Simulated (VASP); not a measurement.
Write the native input for VASP 6.6.1 that does the following.

* Task: relaxation of cell and atoms
* Functional: PBEsol
* Potentials or basis: VASP PAW PBE potentials, release 64 (Mg)
* Cutoff: 600 eV
* k mesh: 9 × 9 × 9
* Occupations: gaussian, width 0.05 eV
* Spin: no spin polarisation
* Dipole correction: no
* Further INCAR settings: ALGO = Normal; EDIFF = 1e-07; IBRION = 2; EDIFFG = -0.02; NSW = 50; ISIF = 3

The structure of Mg lies in POSCAR:

```
Mg
1.0
    0.0000000000      2.2650000000      2.2650000000
    2.2650000000      0.0000000000      2.2650000000
    2.2650000000      2.2650000000      0.0000000000
Mg
1
Direct
    0.0000000000      0.0000000000      0.0000000000
```

This isn't the form of Mg at room conditions, which is hcp.

The input as run:

INCAR

```
SYSTEM = Mg
ALGO = Normal
EDIFF = 1E-7
EDIFFG = -0.02
ENCUT = 600
GGA = PS
GGA_COMPAT = .FALSE.
IBRION = 2
ISIF = 3
ISMEAR = 0
LASPH = .TRUE.
LCHARG = .FALSE.
LREAL = .FALSE.
LWAVE = .FALSE.
NELM = 120
NELMIN = 4
NSW = 50
PREC = Accurate
SIGMA = 0.05
```

KPOINTS

```
k-points
0
G
  9 9 9
  0 0 0
```

Potentials or basis: VASP PAW PBE potentials, release 64 (Mg).

Launch:

```console
$ cat potpaw_PBE.64/Mg/POTCAR > POTCAR
$ mpirun -np 1 vasp_std > vasp.out
```

Results of the run:

```yaml
Relaxed_volume: 22.65 Å³/atom
Relaxed_cell: a = 3.176 Å, b = 3.176 Å, c = 3.176 Å, α = 60.00°, β = 60.00°, γ = 60.00°
Space_group_after_relaxing_to_0.1_Å: Fm-3m (No. 225)
Energy_gained_by_relaxing: 1.7 meV/atom
Ionic_steps: 3
Pressure_after_relaxing: 0.0 GPa
Band_gap_on_the_k_mesh: zero (bands 1 and 2 overlap by 1.41 eV)
```

Caveat: the PAW data sets were made with another functional, which shifts forces and pressure a little.

Wall time 17 s on 1 thread of Intel Xeon 8259CL, on a shared host, peak memory 0.16 GiB.
